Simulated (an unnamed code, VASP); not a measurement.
# TaN in VASP and in the unnamed code

Contents of INCAR:

```
SYSTEM = TaN
PREC = Accurate ; ENCUT = 520
EDIFF = 1E-6 ; ISMEAR = 0
SIGMA = 0.15 ; LREAL = .False.
LASPH = .True. ; NELM = 60
ALGO = Normal ; ISIF = 2
LWAVE = .False. ; LCHARG = .True.
LELF = .True. ; LVHAR = .True.
NBANDS = 15
```

File KPOINTS:

```
regular mesh
0
Gamma
  18 18 18
  0 0 0
```

POSCAR

```
TaN
1.0
    0.0000000000      2.1738356505      2.1738356505
    2.1738356505      0.0000000000      2.1738356505
    2.1738356505      2.1738356505      0.0000000000
Ta N
1 1
Direct
    0.4989139126      0.5010860874      0.5010860874
    0.0140304995     -0.0140304995     -0.0140304995
```

Input for the unnamed code:

```yaml
crystal:
  lattice:
    - [0.0, 2.1738356505, 2.1738356505]
    - [2.1738356505, 0.0, 2.1738356505]
    - [2.1738356505, 2.1738356505, 0.0]
  atoms:
    - { symbol: Ta, position: [0.4989139126, 0.5010860874, 0.5010860874] }
    - { symbol: "N", position: [0.0140304995, -0.0140304995, -0.0140304995] }
basis:
  ecutwfc: 520.0
kpoints:
  mp_grid: { grid: [18, 18, 18] }
hamiltonian:
  xc: lda
  pseudopotentials: { kind: paw, paw: { folder: soft_1 } }
scf:
  occupations: { method: gaussian, width: 0.15 }
output:
  forces: true
  stress: true
  eigenvalues: true
```

Change from the starting cell: mode 4 frozen in at -0.061 Å and mode 6 at +0.000 Å (largest displacements).

Alike in both runs: task single point; functional LDA; k mesh 18 × 18 × 18; occupations gaussian, width 0.15 eV; no spin polarisation.

|  | VASP | unnamed code |
| --- | --- | --- |
| version | VASP 6.6.1 | unnamed code |
| potentials or method | VASP PAW LDA potentials, release 64 (Ta_pv, N), cutoff 520 eV | scalar-relativistic, plane waves, PAW |
| valence electrons in the cell | 16 | 18 |

The unnamed code gave:

- gap on the k mesh at the Fermi level (eV): none
- pressure (GPa): 0.7
- traceless stress, the component that is largest in VASP (GPa): 1.60
- rms of the force components (eV/Å): 0.341

Task: Which values does VASP return?

Result: gap on the k mesh at the Fermi level (eV): none; pressure (GPa): 3.0; traceless stress, the component that is largest in VASP (GPa): 1.62; rms of the force components (eV/Å): 0.346.

LDA's correlation is that of Perdew and Zunger in VASP and of Perdew and Wang (1992) in the unnamed code. Atom by atom the forces differ by 0.005 eV/Å (rms over components). A gap of «none» marks a metal or a gap that the smearing closes. VASP's potentials hold 16 valence electrons a cell and the unnamed code's 18, so a difference there can come from the potentials and not from the codes.

Neither program's run includes spin-orbit coupling.

Run times:

- unnamed code: 18 s of wall time on 1 thread of an AMD EPYC 7R43 (Zen 3), started by `dft run input.yaml --threads 1 --pin off --max-ram 2048MiB --backend cpu --events-out ev --progress --plain --runs-dir out`.

Each run was timed once on a shared host, so it is rough. A time includes anything else that the run computed. The unnamed code was a development build. These times show the scale of the cost.
